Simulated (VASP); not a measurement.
The system is HoMoN2.

```
Ho Mo N
1.0
     4.00070    0.01434   -0.04039
     0.01434    4.05288   -0.01060
    -0.06507   -0.01708    6.50488
Ho Mo N
2 2 4
Direct
  0.51383 0.47997 0.99307
  0.48397 0.50112 0.49888
  0.97553 0.01296 0.24532
  0.99722 0.99741 0.74558
  0.50473 0.98812 0.24827
  0.51969 0.00298 0.75268
  0.01968 0.52217 0.25504
  0.98535 0.49526 0.76115
```

| Item | Value |
| --- | --- |
| Program | VASP 6.6.1 |
| Task | relaxation of cell and atoms |
| Functional | PBE |
| Potentials or basis | VASP PAW PBE potentials, release 64 (Ho_3, Mo_sv, N), 4f in core |
| Cutoff | 600 eV |
| k mesh | 6 × 6 × 4 |
| Occupations | gaussian, width 0.2 eV |
| Spin | no spin polarisation |

At the start: pressure -4.2 GPa; volume 13.18 Å³/atom.

Where does the relaxation end?

Over 16 steps the energy falls by 64.1 meV/atom and the volume is 12.77 Å³/atom (-3.1 %); space group P1 (No. 1, to 0.1 Å) before, P4/mmm (No. 123, to 0.1 Å).

Step by step:
| step | energy change (eV) | largest force (eV/Å) | pressure (GPa) | volume (Å³) |
| --- | --- | --- | --- | --- |
| 1 | 0.0000 | 1.9848 | -4.15 | 105.46 |
| 2 | -0.3704 | 0.7165 | 6.09 | 100.31 |
| 3 | -0.3934 | 0.7608 | 3.64 | 101.26 |
| 4 | -0.4453 | 0.5233 | -4.46 | 104.05 |
| 5 | -0.4703 | 0.4371 | -1.72 | 103.03 |
| 6 | -0.5020 | 0.2006 | 0.36 | 102.00 |
| 7 | -0.5020 | 0.1978 | 0.32 | 102.02 |
| 8 | -0.5073 | 0.1335 | -0.21 | 102.26 |
| 9 | -0.5077 | 0.1535 | -0.42 | 102.34 |
| 10 | -0.5104 | 0.1057 | 0.49 | 102.02 |
| 11 | -0.5104 | 0.1047 | 0.51 | 102.01 |
| 12 | -0.5120 | 0.0586 | -0.19 | 102.27 |
| 13 | -0.5120 | 0.0512 | -0.11 | 102.24 |
| 14 | -0.5124 | 0.0295 | 0.00 | 102.18 |
| 15 | -0.5125 | 0.0348 | 0.09 | 102.12 |
| 16 | -0.5126 | 0.0151 | -0.07 | 102.18 |

Final structure:
```
Ho Mo N
1.0
     3.99421   -0.00033   -0.00009
    -0.00017    3.99446   -0.00037
    -0.00067   -0.00036    6.40414
Ho Mo N
2 2 4
Direct
  0.50013 0.50009 0.99985
  0.50016 0.50018 0.49981
  0.99992 0.00012 0.24989
  0.99997 0.99989 0.75017
  0.49988 0.00015 0.25008
  0.49999 0.99960 0.75022
  0.99986 0.50013 0.24995
  0.00010 0.49985 0.75004
```

Caveat: the run has no spin polarisation.

The PBE cell relaxation behind this (8 atoms in its input) needed 53 min on one MPI rank of Intel Xeon Platinum 8488C (Sapphire Rapids). The command was `mpirun -np 1 vasp_std > vasp.out`. The host was shared, so the time is rough.
